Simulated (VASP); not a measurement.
NbRu3, 4 atoms in the cell. It takes space group Pm-3m (No. 221, cubic). The conventional cell has a = 3.885 Å, b = 3.885 Å, c = 3.885 Å, α = 90.00°, β = 90.00°, γ = 90.00°. Nb (site symmetry m-3m) has 12 Ru at 2.75 Å within 3.6 Å. Ru (site symmetry 4/mmm) has 4 Nb at 2.75 Å and 8 Ru at 2.75 Å within 3.6 Å. 

- Program: VASP 6.6.1
- Task: relaxation of cell and atoms
- Functional: r2SCAN
- Potentials or basis: VASP PAW PBE potentials, release 64 (Nb_sv, Ru_pv)
- Cutoff: 550 eV
- k mesh: 12 × 12 × 12
- Occupations: gaussian, width 0.1 eV
- Spin: no spin polarisation
- Dipole correction: no
- Further INCAR settings: ALGO = Normal; EDIFF = 1e-07; IBRION = 2; EDIFFG = -0.02; NSW = 70; ISIF = 3

Potentials or basis: VASP PAW PBE potentials, release 64 (Nb_sv, Ru_pv).

Launch:

```console
$ cat potpaw_PBE.64/Nb_sv/POTCAR potpaw_PBE.64/Ru_pv/POTCAR > POTCAR
$ cp INCAR.step1 INCAR
$ mpirun -np 1 vasp_std > vasp.out
$ cp INCAR.step2 INCAR
$ mpirun -np 1 vasp_std > vasp.out
```

Hardware: 1 thread of Intel Xeon 8259CL, with other jobs on the host.

How long does it take, and how much memory?

Wall time 55 min on 1 thread of Intel Xeon 8259CL, on a shared host, peak memory 0.29 GiB. Counts: k points 84, ion steps 3.
